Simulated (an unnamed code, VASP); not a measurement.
AlP: VASP beside the unnamed code

```
Al P
1.0
     0.00000    2.71683    2.71683
     2.71683    0.00000    2.71683
     2.71683    2.71683    0.00000
Al P
1 1
Direct
  0.00000 0.00000 0.00000
  0.25000 0.25000 0.25000
```

Alike in both runs: functional LDA; k mesh 8 × 8 × 8; occupations gaussian, width 0.02 eV; no spin polarisation.

The unnamed code relaxed the structure, and its values are those at the end. VASP's run is a single point on that final structure, the one shown.

|  | VASP | unnamed code |
| --- | --- | --- |
| version | VASP 6.6.1 | unnamed code |
| potentials or method | VASP PAW LDA potentials, release 64 (Al, P), cutoff 500 eV | scalar-relativistic, plane waves, PAW |
| valence electrons in the cell | 8 | 8 |

VASP gave:

| Item | Value |
| --- | --- |
| gap on the k mesh at the Fermi level (eV) | 1.41 |
| least direct gap on the mesh (eV) | 3.24 |
| pressure (GPa) | 0.1 |

Estimate the unnamed code's values.

gap on the k mesh at the Fermi level (eV): 1.42; least direct gap on the mesh (eV): 3.23; pressure (GPa): 0.0.

LDA's correlation is that of Perdew and Zunger in VASP and of Perdew and Wang (1992) in the unnamed code.

How long it took:

- unnamed code: 3.2 s of wall time on 2 threads of an AMD EPYC 7R43 (Zen 3), started by `dft run input.yaml --threads 2 --pin off --max-ram 5120MiB --backend cpu --events-out ev --progress --plain --runs-dir out`.

Each run was timed once on a host shared with other jobs, which can slow it. The unnamed code's time covers its whole relaxation, of 4 steps. The unnamed code was a development build. These times show the scale of the cost.
